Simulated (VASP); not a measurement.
# Hf4Si3O16 (a cell with a defect) (vacancy hop of Si) in VASP: notebook

Runs on Hf4Si3O16 (a cell with a defect) (vacancy hop of Si). Level: PBE. Tasks: single point.

Program: VASP 6.6.1. These are calculated values, not measurements. Logs are shortened: lines on timing, memory, paths and dates and some standing lists are left out, and cuts for length are marked.

**1. The cell of the first run**

The cell holds a defect, 23 atoms: a = 6.645 Å, b = 6.645 Å, c = 6.014 Å, α = 90.00°, β = 90.00°, γ = 90.00°.

**2. Single point, PBE**

File INCAR:

```
  PREC = Accurate
  ENCUT = 520
  EDIFF = 1E-6
  ISMEAR = -1
  SIGMA = 0.01
  LREAL = False
  LASPH = True
  NELM = 120
  ALGO = Normal
  ISIF = 2
  LWAVE = False
  LCHARG = False
  GGA = PE
  NBANDS = 91
  NELECT = 152.0
  GGA_COMPAT = False
```

File KPOINTS:

```
regular mesh
0
Gamma
  1 1 1
```

File POSCAR:

```
Hf4Si3O16
1.0
    6.6453439200      0.0000000000      0.0000000000
    0.0000000000      6.6453439200      0.0000000000
    0.0000000000      0.0000000000      6.0143162900
Hf Si O
4 3 16
Direct
    0.0094087182      0.0017070838      0.0051868770
    0.4428262732      0.5016546788      0.5757109667
    0.0088250464      0.5016790298      0.3078018872
    0.5182661198      0.0016614458      0.7175446779
   -0.0605227108      0.5017528212      0.8229945433
    0.5139783702      0.0016829974      0.2394884890
    0.0058056941      0.0017403393      0.4939471977
   -0.0254862452      0.8158886988      0.3255797440
    0.4569151703      0.2833427072      0.8032577298
    0.1400236140      0.5014299378      0.6265358258
    0.6871900663      0.0015424591      0.0480233191
    0.3003498246      0.0017564199      0.1149071747
    0.7826371714      0.5016901820      0.6051990044
   -0.0256322508      0.1874541225      0.3254317354
    0.4567951051      0.7199892432      0.8032274027
    0.2967738174      0.5017111391      0.2597463168
    0.8321159928      0.0016980421      0.6776879517
    0.0299461032      0.7260266839      0.8962817529
    0.5430274233      0.1900888981      0.4059044805
    0.0295835749      0.2774374461      0.8965965093
    0.5429202482      0.8133043755      0.4059894041
    0.2160706070      0.0018779881      0.6128124939
    0.7994865473      0.5019650889      0.0653676058
```

Potentials or basis: VASP PAW PBE potentials, release 64 (Hf_pv, Si, O).

Run with:

```
cat potpaw_PBE.64/Hf_pv/POTCAR potpaw_PBE.64/Si/POTCAR potpaw_PBE.64/O/POTCAR > POTCAR
mpirun -np 1 vasp_gam > vasp.out
```

OUTCAR:

```text
PREC = Accurate
   ENCUT = 520
   EDIFF = 1E-6
   ISMEAR = -1
   LREAL = False
   LASPH = True
   NELM = 120
   ISIF = 2
   GGA = PE
   NELECT = 152.0

 ion  position               nearest neighbor table
   1  0.009  0.002  0.005-  20 1.95  18 1.95  12 2.04  11 2.16  17 2.30  14 2.30   8 2.30  22 2.73
                             7 2.94   7 3.07   4 3.69   3 3.79   3 3.79   4 3.80
   2  0.443  0.502  0.576-  15 2.00   9 2.00  10 2.04  16 2.13  13 2.27  19 2.40  21 2.40   3 3.30
                             4 3.47   4 3.47
   3  0.009  0.502  0.308-  16 1.94  23 2.02   8 2.10  14 2.10  10 2.11  13 2.34  20 2.89  18 2.89
                             5 2.95   5 3.13   2 3.30   7 3.51   7 3.51   1 3.79   1 3.79
   4  0.518  0.002  0.718-   9 1.98  15 1.98  17 2.10  22 2.10  21 2.26  19 2.26  11 2.28  12 2.79
                             6 2.88   6 3.14   2 3.47   2 3.47   7 3.51   1 3.69   1 3.80
   5  0.939  0.502  0.823-  20 1.67  18 1.67  13 1.67  23 1.73  10 1.78   3 2.95   3 3.13
   6  0.514  0.002  0.239-  12 1.61  19 1.61  21 1.61  11 1.63   4 2.88   4 3.14
   7  0.006  0.002  0.494-  22 1.57  17 1.60  14 1.61   8 1.61   1 2.94   1 3.07   3 3.51   3 3.51
                             4 3.51
   8  0.975  0.816  0.326-   7 1.61   3 2.10   1 2.30
   9  0.457  0.283  0.803-   4 1.98   2 2.00
  10  0.140  0.501  0.627-   5 1.78   2 2.04   3 2.11
  11  0.687  0.002  0.048-   6 1.63   1 2.16   4 2.28
  12  0.300  0.002  0.115-   6 1.61   1 2.04   4 2.79
  13  0.783  0.502  0.605-   5 1.67   2 2.27   3 2.34
  14  0.974  0.187  0.325-   7 1.61   3 2.10   1 2.30
  15  0.457  0.720  0.803-   4 1.98   2 2.00
  16  0.297  0.502  0.260-   3 1.94   2 2.13
  17  0.832  0.002  0.678-   7 1.60   4 2.10   1 2.30
  18  0.030  0.726  0.896-   5 1.67   1 1.95   3 2.89
  19  0.543  0.190  0.406-   6 1.61   4 2.26   2 2.40
  20  0.030  0.277  0.897-   5 1.67   1 1.95   3 2.89
  21  0.543  0.813  0.406-   6 1.61   4 2.26   2 2.40
  22  0.216  0.002  0.613-   7 1.57   4 2.10   1 2.73
  23  0.799  0.502  0.065-   5 1.73   3 2.02

  LATTYP: Found a simple tetragonal cell.
 ALAT       =     6.6453439200
 C/A-ratio  =     0.9050421411

  Lattice vectors:

 A1 = (   6.6453439200,   0.0000000000,   0.0000000000)
 A2 = (   0.0000000000,   6.6453439200,   0.0000000000)
 A3 = (   0.0000000000,   0.0000000000,   6.0143162900)

Analysis of symmetry for initial positions (statically):
=====================================================================
 Subroutine PRICEL returns:
 Original cell was already a primitive cell.

 Routine SETGRP: Setting up the symmetry group for a
 simple tetragonal supercell.

 Subroutine GETGRP returns: Found  1 space group operations
 (whereof  1 operations were pure point group operations)
 out of a pool of 16 trial point group operations.

The static configuration has the point symmetry C_1 .

Analysis of symmetry for dynamics (positions and initial velocities):
=====================================================================
 Subroutine PRICEL returns:
 Original cell was already a primitive cell.

 Routine SETGRP: Setting up the symmetry group for a
 simple tetragonal supercell.

 Subroutine GETGRP returns: Found  1 space group operations
 (whereof  1 operations were pure point group operations)
 out of a pool of 16 trial point group operations.

The dynamic configuration has the point symmetry C_1 .

 Subroutine INISYM returns: Found  1 space group operations
 (whereof  1 operations are pure point group operations),
 and found     1 'primitive' translations

----------------------------------------------------------------------------------------

                                     Primitive cell

  volume of cell :     265.5958

  direct lattice vectors                    reciprocal lattice vectors
     6.645343920  0.000000000  0.000000000     0.150481301  0.000000000  0.000000000
     0.000000000  6.645343920  0.000000000     0.000000000  0.150481301  0.000000000
     0.000000000  0.000000000  6.014316290     0.000000000  0.000000000  0.166269939

  length of vectors
     6.645343920  6.645343920  6.014316290     0.150481301  0.150481301  0.166269939

  position of ions in fractional coordinates (direct lattice)
     0.009408718  0.001707084  0.005186877
     0.442826273  0.501654679  0.575710967
     0.008825046  0.501679030  0.307801887
     0.518266120  0.001661446  0.717544678
     0.939477289  0.501752821  0.822994543
     0.513978370  0.001682997  0.239488489
[... 15 lines left out ...]
     0.216070607  0.001877988  0.612812494
     0.799486547  0.501965089  0.065367606

  ion indices of the primitive-cell ions
   primitive index   ion index
                 1           1
                 2           2
                 3           3
                 4           4
                 5           5
                 6           6
[... 15 lines left out ...]
                22          22
                23          23

[... 36 lines left out ...]
   NGXF,Y,Z  is equivalent  to a cutoff of  25.02, 25.02, 26.54 a.u.
 SYSTEM =  unknown system
   PREC   = accura    normal or accurate (medium, high low for compatibility)
   ISTART =      0    job   : 0-new  1-cont  2-samecut
   ICHARG =      2    charge: 1-file 2-atom 10-const
   ISPIN  =      1    spin polarized calculation?
   LNONCOLLINEAR =      F non collinear calculations
   LSORBIT =      F    spin-orbit coupling
   LASPH  =      T    aspherical Exc in radial PAW
   ENCUT  =  520.0 eV  38.22 Ry    6.18 a.u.  12.36 12.36 11.18*2*pi/ulx,y,z
   NELM   =    120;   NELMIN=  2; NELMDL= -5     # of ELM steps
   EDIFF  = 0.1E-05   stopping-criterion for ELM
   LREAL  =      F    real-space projection
   EDIFFG = 0.1E-04   stopping-criterion for IOM
   NSW    =      0    number of steps for IOM
   IBRION =     -1    ionic relax: 0-MD 1-quasi-New 2-CG
   NFREE  =      0    steps in history (QN), initial steepest desc. (CG)
   ISIF   =      2    stress and relaxation
   ISYM   =      2    0-nonsym 1-usesym 2-fastsym
   POTIM  = 0.5000    time-step for ionic-motion
   TEBEG  =    0.0;   TEEND  =   0.0 temperature during run
   PSTRESS=    0.0 pullay stress
   NELECT =     152.0000    total number of electrons
   NUPDOWN=      -1.0000    fix difference up-down
   EMIN   =  10.00;   EMAX   =-10.00  energy-range for DOS
   EFERMI =   0.00;   METHOD = LEGACY
   ISMEAR =    -1;   SIGMA  =   0.01  broadening in eV -4-tet -1-fermi 0-gaus
   EFERMI_NEDOS =   21; number of points for ismear=-14 and -15
   IALGO  =     38    algorithm
   IMIX   =      4    mixing-type and parameters
     AMIX     =   0.40;   BMIX     =  1.00
     AMIX_MAG =   1.60;   BMIX_MAG =  1.00
  volume/ion in A,a.u.               =      11.55        77.93
  Fermi-wavevector in a.u.,A,eV,Ry     =   1.359197  2.568509 25.135615  1.847416
  Thomas-Fermi vector in A             =   2.485965
   LORBIT       =      0    0 simple, 1 ext, 2 COOP (PROOUT), +10 PAW based schemes
   GGA     = PE    functional components
   LHFCALC =     F    Hartree Fock is set to
   AEXX    =    0.0000 exact exchange contribution
   IVDW    =     0    specifies the selected vdW correction
   LEPSILON=     F    determine dielectric tensor
   LRPA    =     F    only Hartree local field effects (RPA)
 non-spin polarized calculation
  energy-cutoff  :      520.00
  volume of cell :      265.60
 maximum number of plane-waves:      3592
 NGX is ok and might be reduce to    50
   NGX = 25   NGY = 25   NGZ = 23

 number of electron     151.9999984 magnetization

 Free energy of the ion-electron system (eV)
  ---------------------------------------------------
  ext. energy  EPLUGINS =         0.00000000
  ---------------------------------------------------
  free energy    TOTEN  =      -182.45234535 eV

  energy without entropy =     -182.45234535  energy(sigma->0) =     -182.45234535

 E-fermi :   3.5353     XC(G=0): -10.8098

 val. band max:        3.2359486799   @ k =   0.0000   0.0000   0.0000
 cond. band min:       7.7724652084   @ k =   0.0000   0.0000   0.0000
 fundamental gap:      4.5365165284
 Fermi energy:         3.5352652340

 k-point     1 :       0.0000    0.0000    0.0000
  band No.  band energies     occupation
      1     -27.3571      2.00000
      2     -27.3202      2.00000
      3     -27.2868      2.00000
      4     -26.9085      2.00000
      5     -26.8719      2.00000
      6     -26.8513      2.00000
[... 80 lines left out ...]
     87       9.1839      0.00000
     88       9.4754      0.00000
 [bands above 88 left out]

------------------------ aborting loop because EDIFF is reached ----------------------------------------

  FORCE on cell =-STRESS in cart. coord.  units (eV):
  Direction    XX          YY          ZZ          XY          YZ          ZX
  --------------------------------------------------------------------------------------
  -------------------------------------------------------------------------------------
  Total       42.6752611     45.1870604     51.5449934      0.0053739     -0.0108908     -6.1807407
  in kB      257.4338083    272.5859605    310.9394904      0.0324172     -0.0656976    -37.2846367
  external PRESSURE =     280.3197531 kB  Pullay stress =       0.0000000 kB

 VOLUME and BASIS-vectors are now :
 -----------------------------------------------------------------------------
  energy-cutoff  :      520.00
  volume of cell :      265.60
      direct lattice vectors                 reciprocal lattice vectors
     6.645343920  0.000000000  0.000000000     0.150481301  0.000000000  0.000000000
     0.000000000  6.645343920  0.000000000     0.000000000  0.150481301  0.000000000
     0.000000000  0.000000000  6.014316290     0.000000000  0.000000000  0.166269939

 POSITION                                       TOTAL-FORCE (eV/Angst)
 -----------------------------------------------------------------------------------
      0.06252      0.01134      0.03120         0.021310     -0.005313     -0.010192
      2.94273      3.33367      3.46251        -0.052595      0.000967      0.057360
      0.05865      3.33383      1.85122        -0.010695     -0.001291      0.058103
      3.44406      0.01104      4.31554        -0.030645      0.000894     -0.029966
      6.24315      3.33432      4.94975         0.024722      0.001614     -0.017794
      3.41556      0.01118      1.44036        -0.006727     -0.001479     -0.035169
[... 15 lines left out ...]
      1.43586      0.01248      3.68565         0.189646     -0.000032      0.082390
      5.31286      3.33573      0.39314         0.077375     -0.001460      0.134487
 -----------------------------------------------------------------------------------
    total drift:                                0.000610      0.002747     -0.000236

  FREE ENERGIE OF THE ION-ELECTRON SYSTEM (eV)
  ---------------------------------------------------
  free  energy   TOTEN  =      -182.4523453536 eV

  energy  without entropy=     -182.4523453536  energy(sigma->0) =     -182.45234535
```

It took 45 s on 1 thread of AMD EPYC 7R43 (Zen 3), shared host; peak memory 0.28 GiB.

What came out:

```yaml
Free_energy: -182.4523 eV
Largest_force: 0.207 eV/Å
```

Forces in eV/Å, atoms in the order of the input:
```
Hf   0.021 -0.005 -0.010
Hf  -0.053  0.001  0.057
Hf  -0.011 -0.001  0.058
Hf  -0.031  0.001 -0.030
Si   0.025  0.002 -0.018
Si  -0.007 -0.001 -0.035
Si  -0.004 -0.003 -0.002
O    0.025 -0.138 -0.104
O    0.032 -0.040 -0.131
O    0.102  0.003 -0.151
O    0.106  0.001 -0.116
O   -0.178 -0.001 -0.076
O   -0.085  0.004 -0.097
O    0.023  0.139 -0.101
O    0.029  0.040 -0.133
O   -0.059  0.000  0.116
O   -0.142  0.001  0.119
O   -0.014  0.180  0.079
O   -0.020  0.070  0.140
O   -0.007 -0.182  0.078
O   -0.019 -0.068  0.138
O    0.190  0.000  0.082
O    0.077 -0.001  0.134
```

Levels at points of the mesh, in eV from the Fermi level:
```tsv
k point	band 73	band 74	band 75	band 76	band 77	band 78	band 79	band 80
(0.00, 0.00, 0.00)	-1.02	-0.58	-0.55	-0.30	4.24	4.34	4.36	4.66
```

Caveat: the k points lie up to 1.04 Å⁻¹ apart; the cell carries a net charge on a neutralising background, which shifts energy and pressure; the cell is charged against a uniform background, so pressure and absolute levels hang on convention; spin-orbit coupling is left out, which moves the levels of the heavy elements.

**3. Single point, PBE**

File INCAR:

```
PREC = Accurate ; ENCUT = 520
EDIFF = 1E-6 ; ISMEAR = -1
SIGMA = 0.01 ; LREAL = F
LASPH = T ; NELM = 120
ALGO = Normal ; ISIF = 2
LWAVE = F ; LCHARG = F
GGA = PE ; NELECT = 152.0
NBANDS = 91 ; GGA_COMPAT = F
```

File KPOINTS:

```
Automatic mesh
0
Gamma
  1 1 1
```

File POSCAR:

```
Hf4Si3O16
1.0
    6.6453439200      0.0000000000      0.0000000000
    0.0000000000      6.6453439200      0.0000000000
    0.0000000000      0.0000000000      6.0143162900
Hf Si O
4 3 16
Direct
   -0.0218536293      0.0005016063      0.0411964945
    0.4877576290      0.5006637647      0.4508562385
    0.0537067475      0.5005396505      0.1829819108
    0.4869144276      0.0005662370      0.7534539939
   -0.4430296456      0.5004895638      0.9356966075
    0.4905904408      0.0005546208      0.2647456111
   -0.0176093215      0.0006096536      0.5192120727
   -0.0465647583      0.8122047378      0.3527579585
    0.4665707539      0.2761310424      0.8625655023
    0.1997762601      0.5006277051      0.4989608308
    0.6643058448      0.0004938339      0.0810240030
    0.2803082272      0.0002897266      0.1460079775
    0.6969632290      0.5002606336      0.6933403567
   -0.0465420850      0.1890019864      0.3527516083
    0.4668220050      0.7248359282      0.8621009489
    0.3564543231      0.5008283246      0.1321601049
    0.8092353784      0.0007204127      0.7107251693
    0.0394399854      0.7188430817      0.9553395335
    0.5218567671      0.1863910009      0.4331287852
    0.0397836777      0.2821592875      0.9555088844
    0.5222318263      0.8148535223      0.4332480515
    0.1960799760      0.0005220919      0.6436841959
    0.7138567911      0.5004554941      0.1535707000
```

Potentials or basis: VASP PAW PBE potentials, release 64 (Hf_pv, Si, O).

Run with:

```
cat potpaw_PBE.64/Hf_pv/POTCAR potpaw_PBE.64/Si/POTCAR potpaw_PBE.64/O/POTCAR > POTCAR
mpirun -np 1 vasp_gam > vasp.out
```

It took 39 s on 1 thread of AMD EPYC 7R43 (Zen 3), shared host; peak memory 0.28 GiB.

Results (log left out):

```
Free energy   : -182.4524 eV
Largest force : 0.214 eV/Å
```

Forces in eV/Å, atoms in the order of the input:
```
Hf   0.027  0.000  0.028
Hf   0.003  0.000 -0.060
Hf   0.049 -0.001 -0.058
Hf  -0.011  0.000  0.014
Si  -0.022 -0.001  0.026
Si   0.017  0.000  0.002
Si   0.009  0.000  0.036
O    0.019 -0.071 -0.139
O    0.015 -0.171 -0.080
O    0.061 -0.001 -0.119
O    0.139  0.002 -0.119
O   -0.195  0.000 -0.088
O   -0.077  0.001 -0.129
O    0.020  0.070 -0.140
O    0.011  0.173 -0.079
O   -0.100 -0.001  0.148
O   -0.106 -0.001  0.114
O   -0.030  0.039  0.136
O   -0.025  0.140  0.105
O   -0.031 -0.037  0.134
O   -0.026 -0.142  0.104
O    0.176  0.000  0.078
O    0.078  0.001  0.087
```

Levels at points of the mesh, in eV from the Fermi level:
| k point | band 72 | band 73 | band 74 | band 75 | band 76 | band 77 | band 78 | band 79 | band 80 | band 81 |
| --- | --- | --- | --- | --- | --- | --- | --- | --- | --- | --- |
| (0.00, 0.00, 0.00) | -1.10 | -1.02 | -0.58 | -0.55 | -0.30 | 4.24 | 4.34 | 4.36 | 4.66 | 4.69 |

Caveat: the k points lie up to 1.04 Å⁻¹ apart; the cell carries a net charge on a neutralising background, which shifts energy and pressure; the cell is charged against a uniform background, so pressure and absolute levels hang on convention; spin-orbit coupling is left out, which moves the levels of the heavy elements.

**4. Single point, PBE**

File INCAR:

```
  PREC = Accurate
  ENCUT = 520
  EDIFF = 1E-6
  ISMEAR = -1
  SIGMA = 0.01
  LREAL = False
  LASPH = True
  NELM = 120
  ALGO = Normal
  ISIF = 2
  LWAVE = False
  LCHARG = True
  GGA = PE
  LELF = True
  LVHAR = True
  NBANDS = 91
  NELECT = 152.0
  GGA_COMPAT = False
```

KPOINTS is that of step 3.

File POSCAR:

```
Hf4Si3O16
1.0
    6.6453439200      0.0000000000      0.0000000000
    0.0000000000      6.6453439200      0.0000000000
    0.0000000000      0.0000000000      6.0143162900
Hf Si O
4 3 16
Direct
    0.0094086929      0.0017070599      0.0051869570
    0.4428262909      0.5016546984      0.5757109924
    0.0088249759      0.5016790764      0.3078019031
    0.5182661788      0.0016614640      0.7175447369
   -0.0605226765      0.5017528122      0.8229944621
    0.5139783646      0.0016829829      0.2394885687
    0.0058057191      0.0017403162      0.4939472513
   -0.0254862656      0.8158886982      0.3255798175
    0.4569151027      0.2833427468      0.8032577216
    0.1400236032      0.5014298793      0.6265358884
    0.6871900168      0.0015424333      0.0480232475
    0.3003498425      0.0017564177      0.1149071593
    0.7826371460      0.5016902120      0.6051989660
   -0.0256322324      0.1874541055      0.3254316710
    0.4567951692      0.7199892222      0.8032274605
    0.2967738049      0.5017111289      0.2597463992
    0.8321159998      0.0016980310      0.6776880037
    0.0299460799      0.7260266825      0.8962817617
    0.5430274254      0.1900888826      0.4059044923
    0.0295835704      0.2774374091      0.8965965107
    0.5429202827      0.8133043323      0.4059894562
    0.2160706831      0.0018780066      0.6128124665
    0.7994865373      0.5019651413      0.0653675299
```

Run with:

```
cat potpaw_PBE.64/Hf_pv/POTCAR potpaw_PBE.64/Si/POTCAR potpaw_PBE.64/O/POTCAR > POTCAR
mpirun -np 1 vasp_gam > vasp.out
```

Wall time 34 s (1 thread of AMD EPYC 7R43 (Zen 3), shared host); peak memory 0.28 GiB.

The run converged. Its results:

```yaml
Free_energy: -182.4523 eV
Largest_force: 0.207 eV/Å
```

Forces in eV/Å, atoms in the order of the input:
```
Hf   0.021 -0.005 -0.010
Hf  -0.053  0.001  0.057
Hf  -0.011 -0.001  0.058
Hf  -0.031  0.001 -0.030
Si   0.025  0.002 -0.018
Si  -0.007 -0.001 -0.035
Si  -0.004 -0.003 -0.002
O    0.025 -0.138 -0.104
O    0.032 -0.040 -0.131
O    0.102  0.003 -0.151
O    0.106  0.001 -0.116
O   -0.178 -0.001 -0.076
O   -0.085  0.004 -0.097
O    0.023  0.139 -0.101
O    0.029  0.040 -0.133
O   -0.059  0.000  0.116
O   -0.142  0.001  0.119
O   -0.014  0.180  0.079
O   -0.020  0.070  0.140
O   -0.007 -0.182  0.078
O   -0.019 -0.068  0.138
O    0.190  0.000  0.082
O    0.077 -0.001  0.134
```

Levels at points of the mesh, in eV from the Fermi level:
```tsv
k point	band 72	band 73	band 74	band 75	band 76	band 77	band 78	band 79	band 80	band 81
(0.00, 0.00, 0.00)	-1.10	-1.02	-0.58	-0.55	-0.30	4.24	4.34	4.36	4.66	4.69
```

Caveat: the k points lie up to 1.04 Å⁻¹ apart; the cell carries a net charge on a neutralising background, which shifts energy and pressure; the cell is charged against a uniform background, so pressure and absolute levels hang on convention; spin-orbit coupling is left out, which moves the levels of the heavy elements.
